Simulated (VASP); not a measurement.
Input of a VASP 6.6.1 run:

POSCAR

```
YNi2B2C
1.0
   -1.7743950000      1.7743950000      5.1862560000
    1.7743950000     -1.7743950000      5.1862560000
    1.7743950000      1.7743950000     -5.1862560000
Y Ni B C
1 2 2 1
Direct
    0.5000000000      0.5000000000      0.0000000000
    0.7500000000      0.2500000000      0.5000000000
    0.2500000000      0.7500000000      0.5000000000
    0.1439020000      0.1439020000      0.0000000000
    0.8560980000      0.8560980000      0.0000000000
    0.0000000000      0.0000000000      0.0000000000
```

INCAR.step1

```
SYSTEM = YNi2B2C
PREC = Accurate
ENCUT = 660
ISMEAR = 1
SIGMA = 0.1
LREAL = .FALSE.
LASPH = .TRUE.
NELM = 200
ISPIN = 2
MAGMOM = 0 1 1 0 0 0
LMAXMIX = 4
NBANDS = 34
GGA = PE
ALGO = Normal
EDIFF = 1E-5
LWAVE = .TRUE.
LCHARG = .FALSE.
GGA_COMPAT = .FALSE.
KPAR = 4
```

Contents of INCAR.step2:

```
SYSTEM = YNi2B2C
PREC = Accurate
ENCUT = 660
EDIFF = 1E-6
ISMEAR = 1
SIGMA = 0.1
LREAL = .FALSE.
LASPH = .TRUE.
NELM = 200
ALGO = Normal
ISIF = 2
LWAVE = .FALSE.
LCHARG = .FALSE.
ISPIN = 2
MAGMOM = 0 1 1 0 0 0
LORBIT = 11
LMAXMIX = 4
METAGGA = R2SCAN
LMIXTAU = .TRUE.
IVDW = 13
VDW_S6 = 1.0
VDW_S8 = 0.6018749
VDW_A1 = 0.51559235
VDW_A2 = 5.77342911
NBANDS = 34
ISTART = 1
GGA_COMPAT = .FALSE.
KPAR = 4
```

The input KPOINTS:

```
Automatic mesh
0
G
  11 11 11
  0 0 0
```

Potentials or basis: VASP PAW PBE potentials, release 64 (Y_sv, Ni, B, C).

Launch:

```console
$ cat potpaw_PBE.64/Y_sv/POTCAR potpaw_PBE.64/Ni/POTCAR potpaw_PBE.64/B/POTCAR potpaw_PBE.64/C/POTCAR > POTCAR
$ cp INCAR.step1 INCAR
$ mpirun -np 4 vasp_std > vasp.out
$ cp INCAR.step2 INCAR
$ mpirun -np 4 vasp_std > vasp.out
```

Problem. What does it give for the pressure?

Solution. -4.3 GPa.

Problem. Estimate the dispersion energy per atom.

Solution. -0.122 eV.

Problem. Predict the net moment.

Solution. 0.00 μB per cell.

Problem. What does it give for the largest force?

Solution. 0.139 eV/Å.

Forces on the atoms (eV/Å):
```
Y    0.000  0.000  0.000
Ni   0.000  0.000  0.000
Ni   0.000  0.000  0.000
B    0.000  0.000  0.139
B    0.000  0.000 -0.139
C    0.000  0.000  0.000
```

Caveat: the cell stands under tension; the moments typed at the start vanished in this run; the PAW data sets were made with another functional, which shifts forces and pressure a little.

The r2SCAN+D4 single point behind this (6 atoms in its input) took 26 min (wall time) on 4 MPI ranks of AMD EPYC 7R13 (Zen 3). The host was shared with other jobs, which can slow a run.
